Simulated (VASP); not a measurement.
Here is a VASP 6.6.1 calculation.

INCAR

```
PREC     = Accurate       # precision mode
ENCUT    = 520            # plane-wave cutoff, eV
EDIFF    = 1E-6           # SCF threshold, eV
ISMEAR   = -1             # smearing method
SIGMA    = 0.15           # smearing width, eV
LREAL    = False          # projectors in reciprocal space
LASPH    = True           # aspherical terms in the spheres
NELM     = 60             # most SCF steps
ALGO     = Normal         # electronic algorithm
ISIF     = 2              # what is computed and relaxed
LWAVE    = False          # write WAVECAR
LCHARG   = True           # write CHGCAR
LELF     = True           # ELF
LVHAR    = True         
NBANDS   = 26             # bands
```

File KPOINTS:

```
Automatic mesh
0
Gamma
  12 12 8
```

File POSCAR:

```
CoTe2Rh
1.0
    3.9079365251      0.0000000000      0.0000000000
   -1.9539682625      3.3843723071      0.0000000000
    0.0000000000      0.0000000000      5.3702582855
Co Te Rh
1 2 1
Direct
    0.0000000000      0.0000000000      0.0000000000
    0.3333333333      0.6666666667      0.2330753569
    0.6666666667      0.3333333333      0.7669246431
    0.0000000000      0.0000000000      0.5000000000
```

Potentials or basis: VASP PAW LDA potentials, release 64 (Co, Te, Rh_pv).

The run is started by

```console
$ cat potpaw_LDA.64/Co/POTCAR potpaw_LDA.64/Te/POTCAR potpaw_LDA.64/Rh_pv/POTCAR > POTCAR
$ mpirun -np 1 vasp_std > vasp.out
```

Predict the band gap on the k mesh.

zero (bands 18 and 19 overlap by 2.21 eV).

Estimate the largest force.

0.003 eV/Å.

What does it give for the pressure?

0.1 GPa.

Stress tensor (GPa, compression positive):
```
0.07 0.00 0.00
0.00 0.07 0.00
0.00 0.00 0.16
```

Caveat: spin-orbit coupling is left out, which moves the levels of the heavy elements; the run has no spin polarisation. Spin polarisation is off, so any magnetic state and its effect on volume and gap are missing.

The LDA single point behind this (4 atoms in its input) took 4.9 min of wall time on one MPI rank of Intel Xeon 8481C. The host was shared, so the time is rough.
